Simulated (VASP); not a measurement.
# CoSi2 (Fm-3m) in VASP: notebook

The runs below take CoSi2 through relaxation of cell and atoms, single point, with LDA.

Program: VASP 6.6.1. These are calculated values, not measurements. Logs are shortened: lines on timing, memory, paths and dates and some standing lists are left out, and cuts for length are marked.

## Step 1: The cell of the first run

Symmetry: Fm-3m, No. 225, cubic system. Conventional cell: a = 5.274 Å, b = 5.274 Å, c = 5.274 Å, α = 90.00°, β = 90.00°, γ = 90.00°. Within 3.0 Å of Co (site symmetry m-3m) lie 8 Si at 2.28 Å. Si (site symmetry -43m) has 4 Co at 2.28 Å and 6 Si at 2.64 Å within 3.0 Å.

## Step 2: Relaxation of cell and atoms, LDA

INCAR

```
ALGO = Normal
EDIFF = 1E-7
EDIFFG = -0.01
ENCUT = 600
GGA = CA
IBRION = 2
ISIF = 3
ISMEAR = 0
LASPH = T
LCHARG = F
LREAL = F
LWAVE = F
NELM = 60
NSW = 50
PREC = Accurate
SIGMA = 0.05
```

KPOINTS

```
k-points
0
Gamma
  14 14 14
```

POSCAR

```
CoSi2
1.0
    0.0000000000      2.6368085256      2.6368085256
    2.6368085256      0.0000000000      2.6368085256
    2.6368085256      2.6368085256      0.0000000000
Co Si
1 2
Direct
    0.0000000000      0.0000000000      0.0000000000
    0.2500000000      0.2500000000      0.2500000000
    0.7500000000      0.7500000000      0.7500000000
```

Potentials or basis: VASP PAW LDA potentials, release 64 (Co, Si).

Command:

```sh
cat potpaw_LDA.64/Co/POTCAR potpaw_LDA.64/Si/POTCAR > POTCAR
mpirun -np 1 vasp_std > vasp.out
```

OUTCAR:

```text
EDIFF = 1E-7
   EDIFFG = -0.01
   ENCUT = 600
   GGA = CA
   IBRION = 2
   ISIF = 3
   ISMEAR = 0
   LASPH = T
   LREAL = F
   NELM = 60
   NSW = 50
   PREC = Accurate

 ion  position               nearest neighbor table
   1  0.000  0.000  0.000-   2 2.28   3 2.28   3 2.28   3 2.28   3 2.28   2 2.28   2 2.28   2 2.28

   2  0.250  0.250  0.250-   1 2.28   1 2.28   1 2.28   1 2.28   3 2.64   3 2.64   3 2.64   3 2.64
                             3 2.64   3 2.64
   3  0.750  0.750  0.750-   1 2.28   1 2.28   1 2.28   1 2.28   2 2.64   2 2.64   2 2.64   2 2.64
                             2 2.64   2 2.64

  LATTYP: Found a face centered cubic cell.
 ALAT       =     5.2736170512

  Lattice vectors:

 A1 = (   0.0000000000,   2.6368085256,   2.6368085256)
 A2 = (   2.6368085256,   0.0000000000,   2.6368085256)
 A3 = (   2.6368085256,   2.6368085256,   0.0000000000)

Analysis of symmetry for initial positions (statically):
=====================================================================
 Subroutine PRICEL returns:
 Original cell was already a primitive cell.

 Routine SETGRP: Setting up the symmetry group for a
 face centered cubic supercell.

 Subroutine GETGRP returns: Found 48 space group operations
 (whereof 48 operations were pure point group operations)
 out of a pool of 48 trial point group operations.

The static configuration has the point symmetry O_h .

Analysis of symmetry for dynamics (positions and initial velocities):
=====================================================================
 Subroutine PRICEL returns:
 Original cell was already a primitive cell.

 Routine SETGRP: Setting up the symmetry group for a
 face centered cubic supercell.

 Subroutine GETGRP returns: Found 48 space group operations
 (whereof 48 operations were pure point group operations)
 out of a pool of 48 trial point group operations.

The dynamic configuration has the point symmetry O_h .

 Subroutine INISYM returns: Found 48 space group operations
 (whereof 48 operations are pure point group operations),
 and found     1 'primitive' translations

----------------------------------------------------------------------------------------

                                     Primitive cell

  volume of cell :      36.6662

  direct lattice vectors                    reciprocal lattice vectors
     0.000000000  2.636808526  2.636808526    -0.189623173  0.189623173  0.189623173
     2.636808526  0.000000000  2.636808526     0.189623173 -0.189623173  0.189623173
     2.636808526  2.636808526  0.000000000     0.189623173  0.189623173 -0.189623173

  length of vectors
     3.729010378  3.729010378  3.729010378     0.328436970  0.328436970  0.328436970

  position of ions in fractional coordinates (direct lattice)
     0.000000000  0.000000000  0.000000000
     0.250000000  0.250000000  0.250000000
     0.750000000  0.750000000  0.750000000

  ion indices of the primitive-cell ions
   primitive index   ion index
                 1           1
                 2           2
                 3           3

----------------------------------------------------------------------------------------

 KPOINTS: k-points

Automatic generation of k-mesh.
 Grid dimensions read from file:
 generate k-points for:   14   14   14

 Generating k-lattice:

  Cartesian coordinates                     Fractional coordinates (reciprocal lattice)
    -0.013544512  0.013544512  0.013544512     0.071428571  0.000000000  0.000000000
     0.013544512 -0.013544512  0.013544512     0.000000000  0.071428571  0.000000000
     0.013544512  0.013544512 -0.013544512     0.000000000  0.000000000  0.071428571

  Length of vectors
     0.023459784  0.023459784  0.023459784

  Shift w.r.t. Gamma in fractional coordinates (k-lattice)
     0.000000000  0.000000000  0.000000000

 Subroutine IBZKPT returns following result:
 ===========================================

 Found    104 irreducible k-points:

 Following reciprocal coordinates:
            Coordinates               Weight
  0.000000  0.000000  0.000000      1.000000
  0.071429  0.000000  0.000000      8.000000
  0.142857  0.000000  0.000000      8.000000
  0.214286  0.000000  0.000000      8.000000
  0.285714  0.000000  0.000000      8.000000
  0.357143  0.000000  0.000000      8.000000
[... 16 lines left out ...]
  0.214286  0.142857  0.000000     24.000000
  0.285714  0.142857  0.000000     24.000000
 [... further k-points ...]
   k-points           NKPTS =    104   k-points in BZ     NKDIM =    104   number of bands    NBANDS=     12
   number of dos      NEDOS =    301   number of ions     NIONS =      3
   total plane-waves  NPLWV =  27000
   dimension x,y,z NGX =    30 NGY =   30 NGZ =   30
   dimension x,y,z NGXF=    60 NGYF=   60 NGZF=   60
   ions per type =               1   2
   NGX,Y,Z   is equivalent  to a cutoff of  13.37, 13.37, 13.37 a.u.
   NGXF,Y,Z  is equivalent  to a cutoff of  26.75, 26.75, 26.75 a.u.
 SYSTEM =  unknown system
   PREC   = accura    normal or accurate (medium, high low for compatibility)
   ISTART =      0    job   : 0-new  1-cont  2-samecut
   ICHARG =      2    charge: 1-file 2-atom 10-const
   ISPIN  =      1    spin polarized calculation?
   LNONCOLLINEAR =      F non collinear calculations
   LSORBIT =      F    spin-orbit coupling
   LASPH  =      T    aspherical Exc in radial PAW
   ENCUT  =  600.0 eV  44.10 Ry    6.64 a.u.   7.45  7.45  7.45*2*pi/ulx,y,z
   NELM   =     60;   NELMIN=  2; NELMDL= -5     # of ELM steps
   EDIFF  = 0.1E-06   stopping-criterion for ELM
   LREAL  =      F    real-space projection
   EDIFFG = -.1E-01   stopping-criterion for IOM
   NSW    =     50    number of steps for IOM
   IBRION =      2    ionic relax: 0-MD 1-quasi-New 2-CG
   NFREE  =      1    steps in history (QN), initial steepest desc. (CG)
   ISIF   =      3    stress and relaxation
   ISYM   =      2    0-nonsym 1-usesym 2-fastsym
   POTIM  = 0.5000    time-step for ionic-motion
   TEBEG  =    0.0;   TEEND  =   0.0 temperature during run
   PSTRESS=    0.0 pullay stress
   NELECT =      17.0000    total number of electrons
   NUPDOWN=      -1.0000    fix difference up-down
   EMIN   =  10.00;   EMAX   =-10.00  energy-range for DOS
   EFERMI =   0.00;   METHOD = LEGACY
   ISMEAR =     0;   SIGMA  =   0.05  broadening in eV -4-tet -1-fermi 0-gaus
   EFERMI_NEDOS =   21; number of points for ismear=-14 and -15
   IALGO  =     38    algorithm
   IMIX   =      4    mixing-type and parameters
     AMIX     =   0.40;   BMIX     =  1.00
     AMIX_MAG =   1.60;   BMIX_MAG =  1.00
  volume/ion in A,a.u.               =      12.22        82.48
  Fermi-wavevector in a.u.,A,eV,Ry     =   1.267076  2.394426 21.843891  1.605481
  Thomas-Fermi vector in A             =   2.400243
   LORBIT       =      0    0 simple, 1 ext, 2 COOP (PROOUT), +10 PAW based schemes
   GGA     = CA    functional components
   LHFCALC =     F    Hartree Fock is set to
   AEXX    =    0.0000 exact exchange contribution
   IVDW    =     0    specifies the selected vdW correction
   LEPSILON=     F    determine dielectric tensor
   LRPA    =     F    only Hartree local field effects (RPA)
 conjugate gradient relaxation of ions
 non-spin polarized calculation
 Gauss-broadening in eV      SIGMA  =   0.05
  energy-cutoff  :      600.00
  volume of cell :       36.67
 maximum number of plane-waves:      1243
 NGX is ok and might be reduce to    30

--------------------------------------- Ionic step        1  -------------------------------------------

 number of electron      16.9999996 magnetization

 Free energy of the ion-electron system (eV)
  ---------------------------------------------------
  ext. energy  EPLUGINS =         0.00000000
  ---------------------------------------------------
  free energy    TOTEN  =       -21.92978634 eV

  energy without entropy =      -21.92799991  energy(sigma->0) =      -21.92889312

------------------------ aborting loop because EDIFF is reached ----------------------------------------

  FORCE on cell =-STRESS in cart. coord.  units (eV):
  Direction    XX          YY          ZZ          XY          YZ          ZX
  --------------------------------------------------------------------------------------
  -------------------------------------------------------------------------------------
  Total        0.0407677      0.0407677      0.0407677     -0.0000000      0.0000000     -0.0000000
  in kB        1.7813993      1.7813993      1.7813993     -0.0000000      0.0000000     -0.0000000
  external PRESSURE =       1.7813993 kB  Pullay stress =       0.0000000 kB
[... 59 lines left out ...]
  energy  without entropy=      -21.9280312763  energy(sigma->0) =      -21.92892415

--------------------------------------- Ionic step        3  -------------------------------------------

 number of electron      16.9999996 magnetization

 Free energy of the ion-electron system (eV)
  ---------------------------------------------------
  ext. energy  EPLUGINS =         0.00000000
  ---------------------------------------------------
  free energy    TOTEN  =       -21.92982644 eV

  energy without entropy =      -21.92804052  energy(sigma->0) =      -21.92893348

 E-fermi :  10.6512     XC(G=0): -12.1151

 val. band max:       10.6485409260   @ k =   0.3571   0.0714   0.0000
 cond. band min:      10.6633173049   @ k =  -0.2857   0.0714   0.0000
 fundamental gap:      0.0147763789
 Fermi energy:        10.6511731514

 k-point     1 :       0.0000    0.0000    0.0000
  band No.  band energies     occupation
      1      -2.8051      2.00000
      2       6.3181      2.00000
      3       6.3181      2.00000
      4       6.3181      2.00000
      5       8.5536      2.00000
      6       8.5536      2.00000
      7      11.7406      0.00000
      8      14.0989      0.00000
      9      14.0989      0.00000
     10      14.0989      0.00000
     11      14.2106      0.00000
     12      14.2106      0.00000
[... 331 lines left out ...]
 k-point    24 :       0.2857    0.1429    0.0000
  band No.  band energies     occupation
      1      -1.6475      2.00000
      2       4.6216      2.00000
      3       6.4791      2.00000
      4       6.5441      2.00000
      5       7.7132      2.00000
      6       8.7443      2.00000
      7       9.6598      2.00000
      8      10.7198      0.05229
      9      11.4172      0.00000
     10      12.7277      0.00000
     11      14.8377      0.00000
     12      15.7090      0.00000

 [... further k-points ...]

------------------------ aborting loop because EDIFF is reached ----------------------------------------

  FORCE on cell =-STRESS in cart. coord.  units (eV):
  Direction    XX          YY          ZZ          XY          YZ          ZX
  --------------------------------------------------------------------------------------
  -------------------------------------------------------------------------------------
  Total       -0.0060513     -0.0060513     -0.0060513     -0.0000000      0.0000000     -0.0000000
  in kB       -0.2640372     -0.2640372     -0.2640372     -0.0000000      0.0000000     -0.0000000
  external PRESSURE =      -0.2640372 kB  Pullay stress =       0.0000000 kB
[... 18 lines left out ...]
  FREE ENERGIE OF THE ION-ELECTRON SYSTEM (eV)
  ---------------------------------------------------
  free  energy   TOTEN  =       -21.9298264366 eV

  energy  without entropy=      -21.9280405227  energy(sigma->0) =      -21.92893348

 reached required accuracy - stopping structural energy minimisation
```

Run time: 50 s. Hardware: 1 thread of Intel Xeon 6975P-C (Granite Rapids), shared host; peak memory 0.2 GiB.

Results:

| Item | Value |
| --- | --- |
| Free energy | -21.9298 eV |
| Relaxed volume | 12.24 Å³/atom |
| Relaxed cell | a = 3.731 Å, b = 3.731 Å, c = 3.731 Å, α = 60.00°, β = 60.00°, γ = 60.00° |
| Space group after relaxing (to 0.1 Å) | Fm-3m (No. 225) |
| Energy gained by relaxing | 0.0 meV/atom |
| Ionic steps | 3 |
| Pressure after relaxing | 0.0 GPa |
| Band gap on the k mesh | zero (an odd number of electrons rules out a gap without spin polarisation) |

Final structure:
```cif
data_structure
_symmetry_space_group_name_H-M 'P 1'
_symmetry_Int_Tables_number 1
_cell_length_a 3.7308
_cell_length_b 3.7308
_cell_length_c 3.7308
_cell_angle_alpha 60.000
_cell_angle_beta 60.000
_cell_angle_gamma 60.000
_cell_volume 36.72
loop_
_atom_site_label
_atom_site_type_symbol
_atom_site_fract_x
_atom_site_fract_y
_atom_site_fract_z
_atom_site_occupancy
Co1 Co 0.00000 0.00000 0.00000 1
Si1 Si 0.25000 0.25000 0.25000 1
Si2 Si 0.75000 0.75000 0.75000 1
```

Caveat: the run has no spin polarisation. Spin polarisation is off, so any magnetic state and its effect on volume and gap are missing.

## Step 3: Single point, LDA, collinear spin, ferromagnetic start

This run uses another cell than the first one: it holds 6 atoms, not 3.

INCAR

```
PREC = Accurate
ENCUT = 520
EDIFF = 1E-7
ISMEAR = 0
SIGMA = 0.05
LREAL = False
LASPH = True
NELM = 150
ALGO = Normal
ISIF = 2
LWAVE = False
LCHARG = False
ISPIN = 2
MAGMOM = 1.5 1.5 0 0 0 0
LORBIT = 11
LMAXMIX = 4
GGA = CA
NBANDS = 30
```

KPOINTS

```
regular mesh
0
Gamma
  8 8 6
```

POSCAR

```
CoSi2
1.0
    0.0000000000      2.6368085256     -2.6368085256
    0.0000000000      2.6368085256      2.6368085256
    5.2736170512      0.0000000000      0.0000000000
Co Si
2 4
Direct
    0.0000000000      0.0000000000      0.0000000000
    0.5000000000      0.5000000000      0.5000000000
    0.0000000000      0.5000000000      0.2500000000
    0.0000000000      1.5000000000      0.7500000000
    0.5000000000      1.0000000000      0.7500000000
    0.5000000000      2.0000000000      1.2500000000
```

Potentials or basis: VASP PAW LDA potentials, release 64 (Co, Si).

Command:

```sh
cat potpaw_LDA.64/Co/POTCAR potpaw_LDA.64/Si/POTCAR > POTCAR
mpirun -np 1 vasp_std > vasp.out
```

It took 93 s on 1 thread of Intel Xeon 6975P-C (Granite Rapids), shared host; peak memory 0.29 GiB.

It converged, with:

```yaml
Free_energy: -43.8729 eV
Pressure: 0.2 GPa
Band_gap_on_the_k_mesh: zero (filled and empty bands overlap)
Net_moment: 0.00 μB per cell
Valence_electrons_inside_the_program's_atomic_spheres: Co 9.01; Si 1.63
```

Stress tensor (GPa, compression positive):
```
-0.37  0.00  0.00
 0.00  0.49  0.00
 0.00  0.00  0.49
```

Levels at points of the mesh, in eV from the Fermi level:
Spin up:
| k point | band 14 | band 15 | band 16 | band 17 | band 18 | band 19 | band 20 | band 21 |
| --- | --- | --- | --- | --- | --- | --- | --- | --- |
| (0.00, 0.00, 0.00) | -2.02 | -1.40 | 1.17 | 1.78 | 2.98 | 3.52 | 3.52 | 3.52 |
| (0.50, 0.00, 0.00) | -1.61 | -1.14 | -1.14 | 0.35 | 0.35 | 2.64 | 2.64 | 4.38 |
| (0.50, 0.50, 0.00) | -2.09 | -2.01 | -2.01 | -1.41 | -1.41 | 1.78 | 1.78 | 2.98 |
| (0.00, 0.00, 0.50) | -0.31 | -0.31 | -0.31 | -0.19 | -0.19 | 1.64 | 1.64 | 3.29 |
| (0.50, 0.00, 0.50) | -1.73 | -0.43 | -0.43 | -0.43 | -0.43 | 2.82 | 2.82 | 3.61 |
| (0.50, 0.50, 0.50) | -2.09 | -1.53 | -1.53 | -0.68 | -0.68 | 3.87 | 3.87 | 3.87 |
Spin down:
| k point | band 14 | band 15 | band 16 | band 17 | band 18 | band 19 | band 20 | band 21 |
| --- | --- | --- | --- | --- | --- | --- | --- | --- |
| (0.00, 0.00, 0.00) | -2.02 | -1.40 | 1.17 | 1.78 | 2.98 | 3.52 | 3.52 | 3.52 |
| (0.50, 0.00, 0.00) | -1.61 | -1.14 | -1.14 | 0.35 | 0.35 | 2.64 | 2.64 | 4.38 |
| (0.50, 0.50, 0.00) | -2.09 | -2.01 | -2.01 | -1.41 | -1.41 | 1.78 | 1.78 | 2.98 |
| (0.00, 0.00, 0.50) | -0.31 | -0.31 | -0.31 | -0.19 | -0.19 | 1.64 | 1.64 | 3.29 |
| (0.50, 0.00, 0.50) | -1.73 | -0.43 | -0.43 | -0.43 | -0.43 | 2.82 | 2.82 | 3.61 |
| (0.50, 0.50, 0.50) | -2.09 | -1.53 | -1.53 | -0.68 | -0.68 | 3.87 | 3.87 | 3.87 |

## Step 4: Single point, LDA, collinear spin, antiferromagnetic start

This run uses another cell than the first one: it holds 6 atoms, not 3.

INCAR

```
PREC = Accurate ; ENCUT = 520
EDIFF = 1E-6 ; ISMEAR = 0
SIGMA = 0.05 ; LREAL = False
LASPH = True ; NELM = 150
ALGO = Normal ; ISIF = 2
LWAVE = False ; LCHARG = False
ISPIN = 2 ; MAGMOM = 1.5 -1.5 0 0 0 0
LORBIT = 11 ; LMAXMIX = 4
NBANDS = 30
```

KPOINTS

```
Automatic mesh
0
Gamma
  8 8 6
```

POSCAR is that of step 3.

Command:

```sh
cat potpaw_LDA.64/Co/POTCAR potpaw_LDA.64/Si/POTCAR > POTCAR
mpirun -np 1 vasp_std > vasp.out
```

It took 88 s on 1 thread of Intel Xeon 6975P-C (Granite Rapids), shared host; peak memory 0.3 GiB.

It converged, with:

* Free energy: -43.8729 eV
* Pressure: 0.2 GPa
* Band gap on the k mesh: zero (filled and empty bands overlap)
* Net moment: 0.00 μB per cell
* Valence electrons inside the program's atomic spheres: Co 9.01; Si 1.63

Stress tensor (GPa, compression positive):
```
-0.40  0.00  0.00
 0.00  0.46  0.00
 0.00  0.00  0.46
```

Levels at points of the mesh, in eV from the Fermi level:
Spin up:
```csv
k point,band 15,band 16,band 17,band 18,band 19,band 20
"(0.00, 0.00, 0.00)",-1.40,1.17,1.78,2.98,3.52,3.52
"(0.50, 0.00, 0.00)",-1.14,-1.14,0.35,0.35,2.64,2.64
"(0.50, 0.50, 0.00)",-2.01,-2.01,-1.41,-1.41,1.78,1.78
"(0.00, 0.00, 0.50)",-0.31,-0.31,-0.19,-0.19,1.64,1.64
"(0.50, 0.00, 0.50)",-0.43,-0.43,-0.43,-0.43,2.82,2.82
"(0.50, 0.50, 0.50)",-1.53,-1.53,-0.68,-0.68,3.87,3.87
```
Spin down:
| k point | band 14 | band 15 | band 16 | band 17 | band 18 | band 19 | band 20 | band 21 |
| --- | --- | --- | --- | --- | --- | --- | --- | --- |
| (0.00, 0.00, 0.00) | -2.02 | -1.40 | 1.17 | 1.78 | 2.98 | 3.52 | 3.52 | 3.52 |
| (0.50, 0.00, 0.00) | -1.61 | -1.14 | -1.14 | 0.35 | 0.35 | 2.64 | 2.64 | 4.38 |
| (0.50, 0.50, 0.00) | -2.09 | -2.01 | -2.01 | -1.41 | -1.41 | 1.78 | 1.78 | 2.98 |
| (0.00, 0.00, 0.50) | -0.31 | -0.31 | -0.31 | -0.19 | -0.19 | 1.64 | 1.64 | 3.29 |
| (0.50, 0.00, 0.50) | -1.73 | -0.43 | -0.43 | -0.43 | -0.43 | 2.82 | 2.82 | 3.61 |
| (0.50, 0.50, 0.50) | -2.09 | -1.53 | -1.53 | -0.68 | -0.68 | 3.87 | 3.87 | 3.87 |
